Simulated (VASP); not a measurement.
Set up this calculation in VASP 6.6.1, as the native input.

```yaml
Task: single point
Functional: PBE
Potentials_or_basis: VASP PAW PBE potentials, release 64 (Ge_d)
Cutoff: 500 eV
k_mesh: 12 × 12 × 8
Occupations: gaussian, width 0.15 eV
Spin: no spin polarisation
Dipole_correction: no
Further_INCAR_settings: ALGO = Normal; EDIFF = 1e-06; NBANDS = 36
```

The structure of Ge lies in POSCAR:

```
Ge
1.0
    4.0581567077      0.0000000000      0.0000000000
   -2.0290783539      3.5144668014      0.0000000000
    0.0000000000      0.0000000000      6.6925281924
Ge
4
Direct
    0.6666666667      0.3333333333      0.0403781261
    0.3333333333      0.6666666667      0.5852042353
    0.6666666667      0.3333333333      0.4147957647
    0.3333333333      0.6666666667      0.9596218739
```

This cell differs from its parent crystal: atoms displaced along a vibrational mode.

These files were run (other wordings do the same):

INCAR

```
PREC = Accurate ; ENCUT = 500
EDIFF = 1E-6 ; ISMEAR = 0
SIGMA = 0.15 ; LREAL = False
LASPH = True ; NELM = 120
ALGO = Normal ; ISIF = 2
LWAVE = False ; LCHARG = False
GGA = PE ; NBANDS = 36
GGA_COMPAT = False
```

KPOINTS

```
Automatic mesh
0
Gamma
  12 12 8
```

Potentials or basis: VASP PAW PBE potentials, release 64 (Ge_d).

Launch:

```bash
$ cat potpaw_PBE.64/Ge_d/POTCAR > POTCAR
$ mpirun -np 1 vasp_std > vasp.out
```

Results of the run:

The pressure is 0.5 GPa. The largest force is 1.646 eV/Å and the band gap on the k mesh is zero (bands 28 and 29 overlap by 0.45 eV).

Caveat: the cell differs from its parent crystal (atoms displaced along a vibrational mode); semilocal functionals underestimate gaps, and a narrow one can read as zero; forces of over 1 eV/Å act on the atoms, so gaps and moduli don't describe the material at rest.

It took 3.1 min on 1 thread of Oxide Virtual Turin-like Processor (shared host), peak memory 0.38 GiB.
